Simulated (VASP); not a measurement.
# Ba4Nb (P4/mmm) in VASP: single point with PBE

Aim: the single point of Ba4Nb with PBE.

Everything below comes from runs of VASP 6.6.1. Logs are shortened: lines on timing, memory, paths and dates and some standing lists are left out, and cuts for length are marked.

## (1) The cell of the first run

It takes space group P4/mmm (No. 123, tetragonal). The conventional cell has a = 7.887 Å, b = 7.887 Å, c = 3.305 Å, α = 90.00°, β = 90.00°, γ = 90.00°. Ba (site symmetry m2m) has 5 Ba at 3.17 to 3.33 Å and 2 Nb at 4.25 Å within 4.3 Å. Nb (site symmetry 4/mmm) has 2 Nb at 3.30 Å and 8 Ba at 4.25 Å within 4.3 Å.

The cell was generated, and may not be a known phase.

## (2) Single point, PBE

Contents of INCAR:

```
SYSTEM = Ba4Nb
  PREC = Accurate
  ENCUT = 500
  EDIFF = 1E-6
  ISMEAR = 0
  SIGMA = 0.2
  LREAL = .False.
  LASPH = .True.
  NELM = 120
  ALGO = Normal
  ISIF = 2
  LWAVE = .False.
  LCHARG = .False.
  GGA = PE
  NBANDS = 34
  GGA_COMPAT = .False.
```

Contents of KPOINTS:

```
Automatic mesh
0
Gamma
  2 2 5
  0 0 0
```

Contents of POSCAR:

```
Ba4Nb
1.0
    7.8869457115      0.0000000000      0.0000000000
    0.0000000000      7.8869457115      0.0000000000
    0.0000000000      0.0000000000      3.3048935317
Ba Nb
4 1
Direct
    0.2987273481      0.0000000000      0.5000000000
    0.7012726519      0.0000000000      0.5000000000
    0.0000000000      0.2987273481      0.5000000000
    0.0000000000      0.7012726519      0.5000000000
    0.5000000000      0.5000000000      0.5000000000
```

Potentials or basis: VASP PAW PBE potentials, release 64 (Ba_sv, Nb_sv).

The run is started by

```console
> cat potpaw_PBE.64/Ba_sv/POTCAR potpaw_PBE.64/Nb_sv/POTCAR > POTCAR
> mpirun -np 1 vasp_std > vasp.out
```

OUTCAR:

```text
SYSTEM = Ba4Nb
   PREC = Accurate
   ENCUT = 500
   EDIFF = 1E-6
   ISMEAR = 0
   LREAL = .False.
   LASPH = .True.
   NELM = 120
   ISIF = 2
   GGA = PE

 ion  position               nearest neighbor table
   1  0.299  0.000  0.500-   2 3.17   3 3.33   4 3.33   2 4.58   2 4.58   3 4.69   4 4.69   3 4.69
                             4 4.69   2 4.71
   2  0.701  0.000  0.500-   1 3.17   3 3.33   4 3.33   1 4.58   1 4.58   3 4.69   4 4.69   3 4.69
                             4 4.69   1 4.71
   3  0.000  0.299  0.500-   4 3.17   2 3.33   1 3.33   4 4.58   4 4.58   2 4.69   1 4.69   2 4.69
                             1 4.69   4 4.71
   4  0.000  0.701  0.500-   3 3.17   2 3.33   1 3.33   3 4.58   3 4.58   2 4.69   1 4.69   2 4.69
                             1 4.69   3 4.71
   5  0.500  0.500  0.500-

  LATTYP: Found a simple tetragonal cell.
 ALAT       =     7.8869457115
 C/A-ratio  =     0.4190333816

  Lattice vectors:

 A1 = (   7.8869457115,   0.0000000000,   0.0000000000)
 A2 = (   0.0000000000,   7.8869457115,   0.0000000000)
 A3 = (   0.0000000000,   0.0000000000,   3.3048935317)

Analysis of symmetry for initial positions (statically):
=====================================================================
 Subroutine PRICEL returns:
 Original cell was already a primitive cell.

 Routine SETGRP: Setting up the symmetry group for a
 simple tetragonal supercell.

 Subroutine GETGRP returns: Found 16 space group operations
 (whereof 16 operations were pure point group operations)
 out of a pool of 16 trial point group operations.

The static configuration has the point symmetry D_4h.

Analysis of symmetry for dynamics (positions and initial velocities):
=====================================================================
 Subroutine PRICEL returns:
 Original cell was already a primitive cell.

 Routine SETGRP: Setting up the symmetry group for a
 simple tetragonal supercell.

 Subroutine GETGRP returns: Found 16 space group operations
 (whereof 16 operations were pure point group operations)
 out of a pool of 16 trial point group operations.

The dynamic configuration has the point symmetry D_4h.

 Subroutine INISYM returns: Found 16 space group operations
 (whereof 16 operations are pure point group operations),
 and found     1 'primitive' translations

----------------------------------------------------------------------------------------

                                     Primitive cell

  volume of cell :     205.5773

  direct lattice vectors                    reciprocal lattice vectors
     7.886945712  0.000000000  0.000000000     0.126791795  0.000000000  0.000000000
     0.000000000  7.886945712  0.000000000     0.000000000  0.126791795  0.000000000
     0.000000000  0.000000000  3.304893532     0.000000000  0.000000000  0.302581608

  length of vectors
     7.886945712  7.886945712  3.304893532     0.126791795  0.126791795  0.302581608

  position of ions in fractional coordinates (direct lattice)
     0.298727348  0.000000000  0.500000000
     0.701272652  0.000000000  0.500000000
     0.000000000  0.298727348  0.500000000
     0.000000000  0.701272652  0.500000000
     0.500000000  0.500000000  0.500000000

  ion indices of the primitive-cell ions
   primitive index   ion index
                 1           1
                 2           2
                 3           3
                 4           4
                 5           5

----------------------------------------------------------------------------------------

 KPOINTS: Automatic mesh

Automatic generation of k-mesh.
 Grid dimensions read from file:
 generate k-points for:    2    2    5

 Generating k-lattice:

  Cartesian coordinates                     Fractional coordinates (reciprocal lattice)
     0.063395897  0.000000000  0.000000000     0.500000000  0.000000000  0.000000000
     0.000000000  0.063395897  0.000000000     0.000000000  0.500000000  0.000000000
     0.000000000  0.000000000  0.060516322     0.000000000  0.000000000  0.200000000

  Length of vectors
     0.063395897  0.063395897  0.060516322

  Shift w.r.t. Gamma in fractional coordinates (k-lattice)
     0.000000000  0.000000000  0.000000000

 Subroutine IBZKPT returns following result:
 ===========================================

 Found      9 irreducible k-points:

 Following reciprocal coordinates:
            Coordinates               Weight
  0.000000  0.000000  0.000000      1.000000
  0.500000  0.000000  0.000000      2.000000
  0.500000  0.500000  0.000000      1.000000
  0.000000  0.000000  0.200000      2.000000
  0.500000  0.000000  0.200000      4.000000
  0.500000  0.500000  0.200000      2.000000
  0.000000  0.000000  0.400000      2.000000
  0.500000  0.000000  0.400000      4.000000
  0.500000  0.500000  0.400000      2.000000
   k-points           NKPTS =      9   k-points in BZ     NKDIM =      9   number of bands    NBANDS=     34
   number of dos      NEDOS =    301   number of ions     NIONS =      5
   total plane-waves  NPLWV =  86400
   dimension x,y,z NGX =    60 NGY =   60 NGZ =   24
   dimension x,y,z NGXF=   120 NGYF=  120 NGZF=   48
   ions per type =               4   1
   NGX,Y,Z   is equivalent  to a cutoff of  12.65, 12.65, 12.07 a.u.
   NGXF,Y,Z  is equivalent  to a cutoff of  25.29, 25.29, 24.15 a.u.
 SYSTEM =  Ba4Nb
   PREC   = accura    normal or accurate (medium, high low for compatibility)
   ISTART =      0    job   : 0-new  1-cont  2-samecut
   ICHARG =      2    charge: 1-file 2-atom 10-const
   ISPIN  =      1    spin polarized calculation?
   LNONCOLLINEAR =      F non collinear calculations
   LSORBIT =      F    spin-orbit coupling
   LASPH  =      T    aspherical Exc in radial PAW
   ENCUT  =  500.0 eV  36.75 Ry    6.06 a.u.  14.38 14.38  6.03*2*pi/ulx,y,z
   NELM   =    120;   NELMIN=  2; NELMDL= -5     # of ELM steps
   EDIFF  = 0.1E-05   stopping-criterion for ELM
   LREAL  =      F    real-space projection
   EDIFFG = 0.1E-04   stopping-criterion for IOM
   NSW    =      0    number of steps for IOM
   IBRION =     -1    ionic relax: 0-MD 1-quasi-New 2-CG
   NFREE  =      0    steps in history (QN), initial steepest desc. (CG)
   ISIF   =      2    stress and relaxation
   ISYM   =      2    0-nonsym 1-usesym 2-fastsym
   POTIM  = 0.5000    time-step for ionic-motion
   TEBEG  =    0.0;   TEEND  =   0.0 temperature during run
   PSTRESS=    0.0 pullay stress
   NELECT =      53.0000    total number of electrons
   NUPDOWN=      -1.0000    fix difference up-down
   EMIN   =  10.00;   EMAX   =-10.00  energy-range for DOS
   EFERMI =   0.00;   METHOD = LEGACY
   ISMEAR =     0;   SIGMA  =   0.20  broadening in eV -4-tet -1-fermi 0-gaus
   EFERMI_NEDOS =   21; number of points for ismear=-14 and -15
   IALGO  =     38    algorithm
   IMIX   =      4    mixing-type and parameters
     AMIX     =   0.40;   BMIX     =  1.00
     AMIX_MAG =   1.60;   BMIX_MAG =  1.00
  volume/ion in A,a.u.               =      41.12       277.46
  Fermi-wavevector in a.u.,A,eV,Ry     =   1.041938  1.968977 14.770948  1.085634
  Thomas-Fermi vector in A             =   2.176581
   LORBIT       =      0    0 simple, 1 ext, 2 COOP (PROOUT), +10 PAW based schemes
   GGA     = PE    functional components
   LHFCALC =     F    Hartree Fock is set to
   AEXX    =    0.0000 exact exchange contribution
   IVDW    =     0    specifies the selected vdW correction
   LEPSILON=     F    determine dielectric tensor
   LRPA    =     F    only Hartree local field effects (RPA)
 non-spin polarized calculation
 Gauss-broadening in eV      SIGMA  =   0.20
  energy-cutoff  :      500.00
  volume of cell :      205.58
 maximum number of plane-waves:      5252
 NGX is ok and might be reduce to    60

 number of electron      53.0000006 magnetization

 Free energy of the ion-electron system (eV)
  ---------------------------------------------------
  ext. energy  EPLUGINS =         0.00000000
  ---------------------------------------------------
  free energy    TOTEN  =       -10.66843995 eV

  energy without entropy =      -10.47333381  energy(sigma->0) =      -10.57088688

 E-fermi :   3.1749     XC(G=0):  -8.8186

 val. band max:        3.1643444308   @ k =   0.0000   0.0000   0.0000
 cond. band min:       3.1973391617   @ k =   0.0000   0.0000   0.4000
 fundamental gap:      0.0329947309
 Fermi energy:         3.1749400893

 k-point     1 :       0.0000    0.0000    0.0000
  band No.  band energies     occupation
      1     -52.3158      2.00000
      2     -28.3656      2.00000
      3     -28.3656      2.00000
      4     -28.0215      2.00000
      5     -25.9406      2.00000
      6     -25.6062      2.00000
[... 26 lines left out ...]
     33       4.2346      0.00000
     34       4.8421      0.00000

 k-point     2 :       0.5000    0.0000    0.0000
  band No.  band energies     occupation
      1     -52.3158      2.00000
      2     -28.3656      2.00000
      3     -28.3656      2.00000
      4     -28.0215      2.00000
      5     -25.8583      2.00000
      6     -25.7716      2.00000
[... 26 lines left out ...]
     33       4.8396      0.00000
     34       5.1106      0.00000

 k-point     3 :       0.5000    0.5000    0.0000
  band No.  band energies     occupation
      1     -52.3158      2.00000
      2     -28.3656      2.00000
      3     -28.3656      2.00000
      4     -28.0215      2.00000
      5     -25.7715      2.00000
      6     -25.7715      2.00000
[... 26 lines left out ...]
     33       4.3077      0.00000
     34       4.3090      0.00000
[... 149 lines left out ...]
 k-point     8 :       0.5000    0.0000    0.4000
  band No.  band energies     occupation
      1     -52.3012      2.00000
      2     -28.3475      2.00000
      3     -28.3474      2.00000
      4     -28.2130      2.00000
      5     -25.5152      2.00000
      6     -25.4318      2.00000
[... 26 lines left out ...]
     33       4.3159      0.00000
     34       4.8722      0.00000

 k-point     9 :       0.5000    0.5000    0.4000
  band No.  band energies     occupation
      1     -52.3012      2.00000
      2     -28.3475      2.00000
      3     -28.3475      2.00000
      4     -28.2130      2.00000
      5     -25.4317      2.00000
      6     -25.4317      2.00000
[... 26 lines left out ...]
     33       4.9540      0.00000
     34       5.1896      0.00000

------------------------ aborting loop because EDIFF is reached ----------------------------------------

  FORCE on cell =-STRESS in cart. coord.  units (eV):
  Direction    XX          YY          ZZ          XY          YZ          ZX
  --------------------------------------------------------------------------------------
  -------------------------------------------------------------------------------------
  Total        1.3697880      1.3697880      1.0924395      0.0000000     -0.0000000      0.0000000
  in kB       10.6755135     10.6755135      8.5139835      0.0000000     -0.0000000      0.0000000
  external PRESSURE =       9.9550035 kB  Pullay stress =       0.0000000 kB

 VOLUME and BASIS-vectors are now :
 -----------------------------------------------------------------------------
  energy-cutoff  :      500.00
  volume of cell :      205.58
      direct lattice vectors                 reciprocal lattice vectors
     7.886945712  0.000000000  0.000000000     0.126791795  0.000000000  0.000000000
     0.000000000  7.886945712  0.000000000     0.000000000  0.126791795  0.000000000
     0.000000000  0.000000000  3.304893532     0.000000000  0.000000000  0.302581608

 POSITION                                       TOTAL-FORCE (eV/Angst)
 -----------------------------------------------------------------------------------
      2.35605      0.00000      1.65245        -0.019503     -0.000000      0.000000
      5.53090      0.00000      1.65245         0.019503     -0.000000      0.000000
      0.00000      2.35605      1.65245         0.000000     -0.019503     -0.000000
      0.00000      5.53090      1.65245         0.000000      0.019503      0.000000
      3.94347      3.94347      1.65245         0.000000     -0.000000      0.000000
 -----------------------------------------------------------------------------------
    total drift:                                0.000000      0.000000     -0.000000

  FREE ENERGIE OF THE ION-ELECTRON SYSTEM (eV)
  ---------------------------------------------------
  free  energy   TOTEN  =       -10.6684399470 eV

  energy  without entropy=      -10.4733338107  energy(sigma->0) =      -10.57088688
```

It took 91 s on 1 thread of Intel Xeon 8481C, shared host; peak memory 0.3 GiB.

Results:

```yaml
Free_energy: -10.6684 eV
Pressure: 1.0 GPa
Largest_force: 0.020 eV/Å
Band_gap_on_the_k_mesh: zero (an odd number of electrons rules out a gap without spin polarisation)
```

Forces in eV/Å, atoms in the order of the input:
```
Ba  -0.020  0.000  0.000
Ba   0.020  0.000  0.000
Ba   0.000 -0.020  0.000
Ba   0.000  0.020  0.000
Nb   0.000  0.000  0.000
```

Stress tensor (GPa, compression positive):
```
1.07 0.00 0.00
0.00 1.07 0.00
0.00 0.00 0.85
```

Caveat: the k points lie up to 0.40 Å⁻¹ apart, too coarse for converged energies and pressures of a metal; spin-orbit coupling is left out, which moves the levels of the heavy elements.

The gap in the log of VASP goes by the Fermi energy; the results here count the filled bands.